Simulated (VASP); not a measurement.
Si4IrPd: single point with PBE

Crystal: Si4IrPd.

```
Si Pd Ir
1.0
     4.28913    0.00000    0.00000
    -2.14456    3.71449    0.00000
     0.00000    0.00000    5.50196
Si Pd Ir
4 1 1
Direct
  0.33333 0.66667 0.76250
  0.33333 0.66667 0.23750
  0.66667 0.33333 0.23750
  0.66667 0.33333 0.76250
  0.00000 0.00000 0.50000
  0.00000 0.00000 0.00000
```

The cell was generated, and may not be a known phase.

```
Program                : VASP 6.6.1
Task                   : single point
Functional             : PBE
Potentials or basis    : VASP PAW PBE potentials, release 64 (Si, Pd, Ir)
Cutoff                 : 500 eV
k mesh                 : 4 × 4 × 3
Occupations            : gaussian, width 0.2 eV
Spin                   : no spin polarisation
Dipole correction      : no
Further INCAR settings : ALGO = Normal; EDIFF = 1e-06; NBANDS = 26
```

| Property | Result |
| --- | --- |
| Pressure | -0.3 GPa |
| Largest force | 0.015 eV/Å |
| Band gap on the k mesh | zero (an odd number of electrons rules out a gap without spin polarisation) |

Forces in eV/Å, atoms in the order of the input:
```
Si   0.000  0.000  0.015
Si   0.000  0.000 -0.015
Si   0.000  0.000 -0.015
Si   0.000  0.000  0.015
Pd   0.000  0.000  0.000
Ir   0.000  0.000  0.000
```

Stress tensor (GPa, compression positive):
```
-0.49  0.00  0.00
 0.00 -0.49  0.00
 0.00  0.00 -0.06
```

Levels at points of the mesh, in eV from the Fermi level:
| k point | band 14 | band 15 | band 16 | band 17 | band 18 | band 19 | band 20 | band 21 |
| --- | --- | --- | --- | --- | --- | --- | --- | --- |
| (0.00, 0.00, 0.00) | -1.31 | -1.31 | -0.90 | -0.90 | 0.07 | 0.74 | 0.94 | 0.94 |
| (0.50, 0.00, 0.00) | -1.99 | -1.59 | -0.71 | -0.06 | 0.35 | 0.97 | 1.28 | 2.20 |

Run time: 21 s on 1 thread of Intel Xeon 8481C (shared host), peak memory 0.2 GiB.

Caveat: the k points lie up to 0.42 Å⁻¹ apart, too coarse for converged energies and pressures of a metal; spin-orbit coupling is left out, which moves the levels of the heavy elements; an odd number of electrons without spin polarisation forces a metal; a magnetic or distorted state may lie lower.
